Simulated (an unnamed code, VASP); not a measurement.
## TiNiS2 in VASP and in the unnamed code

The input INCAR:

```
PREC     = Accurate       # precision mode
ENCUT    = 520            # plane-wave cutoff, eV
EDIFF    = 1E-7           # SCF threshold, eV
ISMEAR   = 0              # smearing method
SIGMA    = 0.1            # smearing width, eV
LREAL    = F              # projectors in reciprocal space
LASPH    = T              # aspherical terms in the spheres
NELM     = 80             # most SCF steps
ALGO     = Normal         # electronic algorithm
ISIF     = 2              # what is computed and relaxed
LWAVE    = F              # write WAVECAR
LCHARG   = F              # write CHGCAR
GGA      = PE             # functional
NBANDS   = 44             # bands
```

Contents of KPOINTS:

```
regular mesh
0
Gamma
  4 6 4
```

File POSCAR:

```
TiNiS2
1.0
    5.9472899217      0.0000000000      0.0000000000
    0.0000000000      3.3352512847      0.0000000000
   -1.2220621161      0.0000000000      6.1205815790
Ti Ni S
2 2 4
Direct
    0.6573638988      0.5000000000      0.9897259670
    0.1755597796      0.0000000000      0.0109599391
    0.7573912619      0.5000000000      0.4341541993
    0.0890877115      0.0000000000      0.5419158302
    0.5551061170      0.0000000000      0.2488507447
    0.0476081604      0.5000000000      0.2536538941
    0.4346809374      0.0000000000      0.7534608891
    0.9498688002      0.5000000000      0.7672785365
```

Input for the unnamed code:

```yaml
crystal:
  lattice:
    - [5.9472899217, 0.0, 0.0]
    - [0.0, 3.3352512847, 0.0]
    - [-1.2220621161, 0.0, 6.120581579]
  atoms:
    - { symbol: Ti, position: [0.6573638988, 0.5, 0.989725967] }
    - { symbol: Ti, position: [0.1755597796, 0.0, 0.0109599391] }
    - { symbol: Ni, position: [0.7573912619, 0.5, 0.4341541993] }
    - { symbol: Ni, position: [0.0890877115, 0.0, 0.5419158302] }
    - { symbol: S, position: [0.555106117, 0.0, 0.2488507447] }
    - { symbol: S, position: [0.0476081604, 0.5, 0.2536538941] }
    - { symbol: S, position: [0.4346809374, 0.0, 0.7534608891] }
    - { symbol: S, position: [0.9498688002, 0.5, 0.7672785365] }
basis:
  ecutwfc: 420
kpoints:
  mp_grid: { grid: [4, 6, 4] }
hamiltonian:
  xc: pbe
scf:
  occupations: { method: gaussian, width: 0.1 }
  lower_state_search: "off"
output:
  forces: true
  stress: true
  eigenvalues: true
```

Change from the starting cell: the structure that the rattled cell fell into.

Alike in both runs: task single point; functional PBE; k mesh 4 × 6 × 4; occupations gaussian, width 0.1 eV; no spin polarisation.

|  | VASP | unnamed code |
| --- | --- | --- |
| version | VASP 6.6.1 | unnamed code |
| potentials or method | VASP PAW PBE potentials, release 64 (Ti_sv, Ni, S), cutoff 520 eV | scalar-relativistic, plane waves, PAW |
| valence electrons in the cell | 68 | 84 |

```tsv
	VASP	unnamed code	unnamed code less VASP
gap on the k mesh at the Fermi level (eV)	none	none	-
pressure (GPa)	0.4	0.3	-0.08
traceless stress, the component that is largest in VASP (GPa)	-0.41	-0.39	+0.018
rms of the force components (eV/Å)	0.014	0.014	+0.0007
```

Atom by atom the forces differ by 0.005 eV/Å (rms over components). A gap of «none» marks a metal or a gap that the smearing closes. VASP's potentials hold 68 valence electrons a cell and the unnamed code's 84, so a difference there can come from the potentials and not from the codes.

Cost of the runs:

|  | VASP | unnamed code |
| --- | --- | --- |
| wall time | not given | 41 s |
| run on | 1 core | 1 thread |
| processor | Intel Xeon 6975P-C (Granite Rapids) | Intel Xeon at 2.5 GHz (Skylake/Cascade Lake) |
| launch command | `mpirun -np 1 vasp_std > vasp.out` | `dft run input.yaml --threads 1 --pin off --max-ram 2560MiB --backend cpu --events-out ev --progress --plain --runs-dir out` |

Each run was timed once on a host shared with other jobs, which can slow it. A run may also have computed things that aren't shown. The unnamed code was a development build. These times show the scale of the cost.
